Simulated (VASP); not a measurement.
Write the native input for VASP 6.6.1 that does the following.

* Task: single point
* Functional: PBEsol
* Potentials or basis: VASP PAW PBE potentials, release 64 (Au)
* Cutoff: 520 eV
* k mesh: 20 × 20 × 10
* Occupations: gaussian, width 0.15 eV
* Spin: no spin polarisation
* Dipole correction: no
* Further INCAR settings: ALGO = Fast; EDIFF = 1e-06; NBANDS = 18

The structure of Au lies in POSCAR:

```
Au
1.0
    1.4113099650     -2.5559330250      0.0000000000
    1.4113099650      2.5559330250      0.0000000000
    0.0000000000      0.0000000000      4.8931696100
Au
2
Direct
    0.6359844781      0.3640155219      0.2500000000
    0.3346720300      0.6653279700      0.7500000000
```

This cell differs from its parent crystal: atom 1 (Au) moved by (+0.000, +0.150) A along x and y.

The input as run:

INCAR

```
SYSTEM = Au
PREC     = Accurate       ! precision mode
ENCUT    = 520            ! plane-wave cutoff, eV
EDIFF    = 1E-6           ! SCF threshold, eV
ISMEAR   = 0              ! smearing method
SIGMA    = 0.15           ! smearing width, eV
LREAL    = .FALSE.        ! projectors in reciprocal space
LASPH    = .TRUE.         ! aspherical terms in the spheres
NELM     = 100            ! most SCF steps
ALGO     = Fast           ! electronic algorithm
ISIF     = 2              ! what is computed and relaxed
LWAVE    = .FALSE.        ! write WAVECAR
LCHARG   = .TRUE.         ! write CHGCAR
GGA      = PS             ! functional
LELF     = .TRUE.         ! ELF
LVHAR    = .TRUE.       
NBANDS   = 18             ! bands
```

KPOINTS

```
Automatic mesh
0
G
  20 20 10
  0 0 0
```

Potentials or basis: VASP PAW PBE potentials, release 64 (Au).

Run with:

```bash
$ cat potpaw_PBE.64/Au/POTCAR > POTCAR
$ mpirun -np 1 vasp_std > vasp.out
```

Results of the run:

```json
{
  "Pressure": "-5.4 GPa",
  "Largest force": "0.074 eV/Å",
  "Band gap on the k mesh": "zero (bands 11 and 12 overlap by 6.34 eV)"
}
```

Caveat: the cell differs from its parent crystal (atom 1 (Au) moved by (+0.000, +0.150) A along x and y); the cell stands under tension; the PAW data sets were made with another functional, which shifts forces and pressure a little; spin-orbit coupling is left out, which moves the levels of the heavy elements.

Wall time 3.4 min on 1 thread of Intel(R) Xeon(R) Platinum 8488C (Sapphire Rapids), on a shared host, peak memory 0.44 GiB.
